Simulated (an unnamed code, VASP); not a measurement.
One calculation of SiSeS, two programs

Contents of INCAR:

```
PREC     = Accurate       # precision mode
ENCUT    = 520            # plane-wave cutoff, eV
EDIFF    = 1E-6           # SCF threshold, eV
ISMEAR   = -1             # smearing method
SIGMA    = 0.02           # smearing width, eV
LREAL    = False          # projectors in reciprocal space
LASPH    = True           # aspherical terms in the spheres
NELM     = 80             # most SCF steps
ALGO     = Normal         # electronic algorithm
ISIF     = 2              # what is computed and relaxed
LWAVE    = False          # write WAVECAR
LCHARG   = False          # write CHGCAR
LDIPOL   = True         
IDIPOL   = 3            
DIPOL    = 0.5 0.5 0.309
GGA      = PE             # functional
NBANDS   = 15             # bands
```

Contents of KPOINTS:

```
regular mesh
0
Gamma
  12 12 1
```

The input POSCAR:

```
SiSeS
1.0
    3.3923941875      0.0000000000      0.0000000000
   -1.6961970938      2.9378995460      0.0000000000
    0.0000000000      0.0000000000     29.1716634352
Si S Se
1 1 1
Direct
    0.0000000000      0.0000000000      0.3102007697
    0.3333333333      0.6666666667      0.3544683643
    0.6666666667      0.3333333333      0.2608865874
```

Input for the unnamed code:

```yaml
crystal:
  lattice:
    - [3.3923941875, 0.0, 0.0]
    - [-1.6961970938, 2.937899546, 0.0]
    - [0.0, 0.0, 29.1716634352]
  atoms:
    - { symbol: Si, position: [0.0, 0.0, 0.3102007697] }
    - { symbol: S, position: [0.3333333333, 0.6666666667, 0.3544683643] }
    - { symbol: Se, position: [0.6666666667, 0.3333333333, 0.2608865874] }
  periodic: [true, true, false]
kpoints:
  mp_grid: { grid: [12, 12, 1] }
  band_path:
    path:
      - [0, 0, 0]
      - [0.5, 0, 0]
      - [0.3333333333333, 0.3333333333333, 0]
      - [0, 0, 0]
    npoints: 10
hamiltonian:
  xc: pbe
scf:
  occupations: { method: fermi_dirac, width: 0.02 }
  n_extra_bands: 4
output:
  forces: true
  stress: true
  eigenvalues: true
```

Alike in both runs: task single point; functional PBE; k mesh 12 × 12 × 1; occupations fermi-dirac, width 0.02 eV; no spin polarisation.

|  | VASP | unnamed code |
| --- | --- | --- |
| version | VASP 6.6.1 | unnamed code |
| potentials or method | VASP PAW PBE potentials, release 64 (Si, S, Se) | plane waves, PAW |
| plane-wave cutoff (eV) | 520 | 420 |
| valence electrons in the cell | 16 | 26 |

```csv
,VASP,unnamed code,unnamed code less VASP
rms of the force components (eV/Å),0.129,0.123,-0.0060
```

Atom by atom the forces differ by 0.014 eV/Å (rms over components). With one functional, cell and mesh, what is left measures potentials, basis and numerics. VASP's potentials hold 16 valence electrons a cell and the unnamed code's 26, so a difference there can come from the potentials and not from the codes.

Cost of the runs:

|  | unnamed code | VASP |
| --- | --- | --- |
| wall time | 5.1 s | not given |
| run on | 4 threads | 1 core |
| processor | Arm Neoverse V1 | Intel Xeon 6975P-C (Granite Rapids) |
| launch command | `dft run input.yaml --threads 4 --pin off --max-ram 5529MiB --backend cpu --events-out ev --progress --plain --runs-dir out` | `mpirun -np 1 vasp_std > vasp.out` |

Each time is that of a single run on a host shared with other jobs, which can slow it. A run may also have computed things that aren't shown. The unnamed code was a development build. These times show the scale of the cost.
